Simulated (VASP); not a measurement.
## HN2Cl: single point with PBEsol

The system is HN2Cl.

```xyz
20
Lattice="8.4320 0.0000 0.0000 0.0000 8.4320 0.0000 0.0000 0.0000 8.4320" Properties=species:S:1:pos:R:3 pbc="T T T"
N     1.0596    7.6801    3.0669
N     1.0397    7.1272    4.0306
N     6.3785    1.6239    4.3134
N     6.5278    0.6408    3.7224
N     2.6112    1.7670    5.6420
N     3.6461    1.6867    5.9689
N     3.4680    5.1198    5.5598
N     3.2239    5.1207    4.4762
N     8.7082    4.1567    7.7234
N     9.3800    4.3248    8.5312
Cl    3.9724    3.3103    1.9517
Cl    0.9957    0.6498   -0.0948
Cl    6.4342    5.2809    2.2579
Cl    3.5316    6.6162    0.8579
Cl    6.8896    7.0619    6.7383
H     3.8342    4.3158    2.7843
H     1.0873    0.7923    1.1898
H     5.9267    5.1668    1.0246
H     3.1021    5.3875    0.4730
H     6.6809    6.5521    5.5498
```

- Program: VASP 6.6.1
- Task: single point
- Functional: PBEsol
- Potentials or basis: VASP PAW PBE potentials, release 64 (N, Cl, H)
- Cutoff: 520 eV
- k mesh: 1 × 1 × 1
- Occupations: fermi-dirac, width 0.05 eV
- Spin: no spin polarisation
- Dipole correction: no
- Further INCAR settings: LREAL = Auto; ALGO = Normal; EDIFF = 1e-06; NBANDS = 61

```
Pressure      : 0.4 GPa
Largest force : 8.710 eV/Å
```

Forces on the atoms (eV/Å):
```
N   -0.007  0.091  0.048
N   -0.031 -0.017 -0.022
N    0.766 -4.891 -3.005
N   -0.756  4.932  2.987
N   -3.712  0.274 -1.208
N    3.713 -0.297  1.193
N   -0.028  0.024  0.162
N    0.088  0.048  0.010
N   -5.522 -1.391 -6.591
N    5.522  1.406  6.542
Cl  -0.343 -0.094  0.113
Cl  -0.055  0.094  0.166
Cl   0.019  0.065 -1.014
Cl  -0.486 -1.331 -0.576
Cl  -0.115 -0.242 -0.559
H    0.020 -0.344 -0.337
H    0.004 -0.103 -0.169
H    0.395  0.191  1.173
H    0.433  1.363  0.530
H    0.096  0.223  0.559
```

Stress tensor (GPa, compression positive):
```
 2.23  0.25  1.47
 0.25 -1.48 -0.84
 1.47 -0.84  0.43
```

Levels at points of the mesh, in eV from the Fermi level:
```csv
k point,band 43,band 44,band 45,band 46,band 47,band 48
"(0.00, 0.00, 0.00)",-1.59,-1.29,-1.25,3.12,3.34,3.46
```

It took 64 s on 1 thread of Intel(R) Xeon(R) 6975P-C (Granite Rapids), on a shared host, peak memory 0.54 GiB.

Caveat: the k points lie up to 0.75 Å⁻¹ apart; the standard files for N, O and F lose accuracy on very short bonds; the PAW data sets were made with another functional, which shifts forces and pressure a little.
